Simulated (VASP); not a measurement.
# H10SO4 in VASP: further runs, part 2 of 2

VASP 6.6.1. Earlier steps stand in the parts before.

## Step 3: Molecular dynamics, PBE+D3(BJ)

INCAR

```
SYSTEM = H10SO4
ALGO     = Normal         ! electronic algorithm
EDIFF    = 1E-5           ! SCF threshold, eV
ENCUT    = 440            ! plane-wave cutoff, eV
GGA      = PE             ! functional
GGA_COMPAT= .FALSE.      
IBRION   = 0              ! ionic algorithm
ISIF     = 2              ! what is computed and relaxed
ISMEAR   = -1             ! smearing method
ISYM     = 0            
IVDW     = 12             ! dispersion correction
LANGEVIN_GAMMA= 20 20 20     
LASPH    = .TRUE.         ! aspherical terms in the spheres
LCHARG   = .FALSE.        ! write CHGCAR
LREAL    = .FALSE.        ! projectors in reciprocal space
LWAVE    = .FALSE.        ! write WAVECAR
MAXMIX   = 40           
MDALGO   = 3            
NBANDS   = 33             ! bands
NELM     = 120            ! most SCF steps
NELMIN   = 4            
NSW      = 40             ! ionic steps
POTIM    = 0.5            ! step
PREC     = Normal         ! precision mode
RANDOM_SEED= 80735 0 0    
SIGMA    = 0.05           ! smearing width, eV
TEBEG    = 400.0        
TEEND    = 400.0
```

KPOINTS

```
k-points
0
G
  1 1 1
  0 0 0
```

POSCAR

```
H10SO4
1.0
    6.1622400000      0.0000000000      0.0000000000
    0.0000000000      6.1622400000      0.0000000000
    0.0000000000      0.0000000000      6.1622400000
O H S
4 10 1
Direct
    0.8765693900      0.1834892400      0.5061342900
    0.7110261400      0.8518809900      0.7682294500
    0.6208366900      0.2268891400      1.0218291600
    0.4802366400      0.4335021700      0.4847561800
    0.8278072800      0.0487268900      0.5779704900
    0.7408120700      0.2664878200      0.4922816400
    0.6630808400      0.9598538700      0.8778354200
    0.5798371900      0.7788935000      0.7173928700
    0.7687764200      0.2851229200      1.0373987000
    0.5614501200      0.3106929600      0.8992448400
    0.3441637900      0.4431657800      0.5692917300
    0.4366960700      0.3857656600      0.3406748900
   -0.0383296700      0.6334846100      0.8202035500
    0.0060381000      0.3343708200      0.7033003300
    0.1030389300      0.4663287300      0.8613311600
```

Potentials or basis: VASP PAW PBE potentials, release 64 (O, H, S).

Started as:

```sh
> cat potpaw_PBE.64/O/POTCAR potpaw_PBE.64/H/POTCAR potpaw_PBE.64/S/POTCAR > POTCAR
> mpirun -np 1 vasp_gam > vasp.out
```

It took 2.9 min on 1 thread of Intel Xeon 8259CL, shared host; peak memory 0.2 GiB.

Results (log left out):

```
Dispersion energy per atom : -0.031 eV
```

Caveat: the k points lie up to 1.02 Å⁻¹ apart, too coarse for converged energies, forces and pressures.

## Step 4: Molecular dynamics, PBE+D3(BJ)

INCAR

```
SYSTEM = H10SO4
ALGO = Normal
EDIFF = 1E-5
ENCUT = 440
GGA = PE
GGA_COMPAT = .FALSE.
IBRION = 0
ISIF = 2
ISMEAR = -1
ISYM = 0
IVDW = 12
LASPH = .TRUE.
LCHARG = .FALSE.
LREAL = .FALSE.
LWAVE = .FALSE.
MAXMIX = 40
MDALGO = 2
NBANDS = 33
NELM = 120
NELMIN = 4
NSW = 40
POTIM = 0.5
PREC = Normal
RANDOM_SEED = 617485 0 0
SIGMA = 0.05
SMASS = 0
TEBEG = 400.0
TEEND = 400.0
```

KPOINTS is that of step 3.

POSCAR

```
H10SO4
1.0
    6.1622400000      0.0000000000      0.0000000000
    0.0000000000      6.1622400000      0.0000000000
    0.0000000000      0.0000000000      6.1622400000
O H S
4 10 1
Direct
    0.7567237500      0.2446869300      0.4910032900
    0.7639005200      0.8550321200      0.7303802000
    0.5683662700      0.0959331800      1.0252552200
    0.3986334800      0.5100202800      0.4568871000
    0.7266469200      0.0976573800      0.5569379300
    0.6178641800      0.3158249500      0.4568733200
    0.6742812000      0.9209423500      0.8374264700
    0.6671109300      0.7561004300      0.6532667600
    0.6885247400      0.1451906100      1.1231993100
    0.4812354900      0.2141309700      0.9641953000
    0.2627511600      0.4544345800      0.5490182500
    0.3614934300      0.6040510200      0.3344211200
    0.0068126500      0.6313371300      0.8424058200
   -0.0831547000      0.3718593700      0.7033838500
    0.0810008500      0.4269737800      0.8438386600
```

Potentials or basis: VASP PAW PBE potentials, release 64 (O, H, S).

Started as:

```sh
> cat potpaw_PBE.64/O/POTCAR potpaw_PBE.64/H/POTCAR potpaw_PBE.64/S/POTCAR > POTCAR
> mpirun -np 1 vasp_gam > vasp.out
```

OUTCAR:

```text
SYSTEM = H10SO4
   EDIFF = 1E-5
   ENCUT = 440
   GGA = PE
   IBRION = 0
   ISIF = 2
   ISMEAR = -1
   ISYM = 0
   IVDW = 12
   LASPH = .TRUE.
   LREAL = .FALSE.
   NELM = 120
   NELMIN = 4
   NSW = 40
   POTIM = 0.5
   PREC = Normal
   TEBEG = 400.0
 IVDW          = 12

 ion  position               nearest neighbor table
   1  0.757  0.245  0.491-   6 0.98   5 1.01
   2  0.764  0.855  0.730-   7 0.95   8 0.98
   3  0.568  0.096  0.025-  10 0.98   9 1.00
   4  0.399  0.510  0.457-  12 0.98  11 1.07
   5  0.727  0.098  0.557-   1 1.01
   6  0.618  0.316  0.457-   1 0.98
   7  0.674  0.921  0.837-   2 0.95
   8  0.667  0.756  0.653-   2 0.98
   9  0.689  0.145  0.123-   3 1.00
[... 346 lines left out ...]

------------------------ aborting loop because EDIFF is reached ----------------------------------------
[... 121 lines left out ...]
--------------------------------------- Ionic step       40  -------------------------------------------

 number of electron      39.9999995 magnetization

 Free energy of the ion-electron system (eV)
  ---------------------------------------------------
  ext. energy  EPLUGINS =         0.00000000
  ---------------------------------------------------
  free energy    TOTEN  =       -68.84544338 eV

  energy without entropy =      -68.84544338  energy(sigma->0) =      -68.84544338

 E-fermi :  -2.4519     XC(G=0):  -5.6059

 val. band max:       -3.7382710919   @ k =   0.0000   0.0000   0.0000
 cond. band min:       0.2265888767   @ k =   0.0000   0.0000   0.0000
 fundamental gap:      3.9648599686
 Fermi energy:        -2.4518719974

 k-point     1 :       0.0000    0.0000    0.0000
  band No.  band energies     occupation
      1     -23.4201      2.00000
      2     -22.5708      2.00000
      3     -21.9798      2.00000
      4     -21.6000      2.00000
      5     -15.7442      2.00000
      6     -11.1833      2.00000
[... 24 lines left out ...]
     31       6.3336      0.00000
     32       6.7733      0.00000
 [bands above 32 left out]

------------------------ aborting loop because EDIFF is reached ----------------------------------------

 Edisp (eV)   -0.44216

 E8    (eV) :    -0.1015
[... 44 lines left out ...]
  ENERGY OF THE ELECTRON-ION-THERMOSTAT SYSTEM (eV)
  ---------------------------------------------------
% ion-electron   TOTEN  =       -69.287603  see above
  kinetic energy EKIN   =         0.672212
  kin. lattice  EKIN_LAT=         0.000000  (temperature  371.46 K)
  nose potential ES     =        -0.369985
  nose kinetic   EPS    =         0.009495
  ---------------------------------------------------
  total energy   ETOTAL =       -68.975881 eV
```

CONTCAR:

```text
H10SO4
   1.00000000000000
     6.1622399999999997    0.0000000000000000    0.0000000000000000
     0.0000000000000000    6.1622399999999997    0.0000000000000000
     0.0000000000000000    0.0000000000000000    6.1622399999999997
  O               H               S
     4    10     1
Direct
     0.7480499779111281    0.2399275953847405    0.4938884048340460
     0.7601666402184699    0.8638123948078610    0.7185220421640199
[... 30 lines left out ...]
           1
  0.500000000000000
 -0.26872598E+00 -0.13602971E-01 -0.12721274E-01 -0.25556386E+00
  0.74771339E+00  0.23973271E+00  0.49398879E+00
  0.76010767E+00  0.86391395E+00  0.71802924E+00
  0.58874265E+00  0.82087328E-01  0.54580536E-01
  0.37208472E+00  0.52633574E+00  0.44624749E+00
  0.75676738E+00  0.82396175E-01  0.54424509E+00
  0.59698769E+00  0.27493014E+00  0.50465199E+00
[... 37 lines left out ...]
  0.00000000E+00  0.00000000E+00  0.00000000E+00
  0.00000000E+00  0.00000000E+00  0.00000000E+00
```

Run time: 2.6 min. Hardware: 1 thread of Intel Xeon 8259CL, shared host; peak memory 0.2 GiB.

What came out:

```
Dispersion energy per atom : -0.029 eV
```

Caveat: the k points lie up to 1.02 Å⁻¹ apart, too coarse for converged energies, forces and pressures.
